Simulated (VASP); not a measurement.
Here is a VASP 6.6.1 calculation.

The input INCAR:

```
PREC = Accurate
ENCUT = 600
EDIFF = 1E-6
ISMEAR = 0
SIGMA = 0.15
LREAL = False
LASPH = True
NELM = 120
ALGO = Normal
ISIF = 2
LWAVE = False
LCHARG = False
GGA = PS
NBANDS = 13
GGA_COMPAT = False
```

File KPOINTS:

```
regular mesh
0
Gamma
  20 20 20
```

File POSCAR:

```
O
1.0
    0.0000000000      1.6761490266      4.5212885629
    1.6818956952      0.0000000000      4.5212885629
    1.6818956952      1.6761490266      0.0000000000
O
2
Direct
    0.0675080576      0.0675080576      0.9324919424
    0.9324919424      0.9324919424      0.0675080576
```

Potentials or basis: VASP PAW PBE potentials, release 64 (O).

Run with:

```console
$ cat potpaw_PBE.64/O/POTCAR > POTCAR
$ mpirun -np 1 vasp_std > vasp.out
```

Task: What does it give for the pressure?

Result: -1.1 GPa.

Task: Estimate the largest force.

Result: 0.186 eV/Å.

Task: Estimate the band gap on the k mesh.

Result: Zero (bands 6 and 7 overlap by 2.57 eV).

Stress tensor (GPa, compression positive):
```
-2.03  0.00  0.00
 0.00 -1.98  0.00
 0.00  0.00  0.85
```

Caveat: the standard files for N, O and F lose accuracy on very short bonds; spin is off for a triplet molecule; this functional lacks dispersion, which holds the molecules together, so the pressure and a relaxed volume are unreliable; the PAW data sets were made with another functional, which shifts forces and pressure a little.

Cost: the PBEsol single point behind this (2 atoms in its input) took 9.3 min of wall time on one MPI rank of virtual AMD Turin. The host was shared with other jobs, which can slow a run.
